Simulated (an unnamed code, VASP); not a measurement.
## Two plane-wave programs on Os3Au

```
CELL_PARAMETERS angstrom
0.00000 3.13680 3.13680
3.13680 0.00000 3.13680
3.13680 3.13680 0.00000
ATOMIC_POSITIONS crystal
Os 0.50000 0.50000 0.50000
Os 0.25000 0.25000 0.25000
Os 0.75000 0.75000 0.75000
Au 0.00000 0.00000 0.00000
```

Alike in both runs: functional PBE; k mesh 5 × 5 × 5; occupations gaussian, width 0.2 eV; no spin polarisation.

The unnamed code relaxed the structure, and its values are those at the end. VASP's run is a single point on that final structure, the one shown.

|  | VASP | unnamed code |
| --- | --- | --- |
| version | VASP 6.6.1 | unnamed code |
| potentials or method | VASP PAW PBE potentials, release 64 (Os, Au) | scalar-relativistic, plane waves, PAW |
| plane-wave cutoff (eV) | 600 | 420 |
| valence electrons in the cell | 35 | 67 |

The unnamed code gave:

```
gap on the k mesh at the Fermi level (eV) : none
pressure (GPa)                            : 0.3
```

Task: Which values does VASP return?

Result: gap on the k mesh at the Fermi level (eV): none; pressure (GPa): 0.1.

A gap of «none» marks a metal or a gap that the smearing closes. VASP's potentials hold 35 valence electrons a cell and the unnamed code's 67, so a difference there can come from the potentials and not from the codes.

Neither program's run includes spin-orbit coupling.

Cost of the runs:

- unnamed code: 5.2 s of wall time on 1 thread of an Arm Neoverse V2, started by `dft run input.yaml --threads 1 --pin off --max-ram 2560MiB --backend cpu --events-out ev --progress --plain --runs-dir out`.

Each run was timed once on a host shared with other jobs, which can slow it. The unnamed code's time covers its whole relaxation, of 3 steps. The unnamed code was a development build. These times show the scale of the cost.
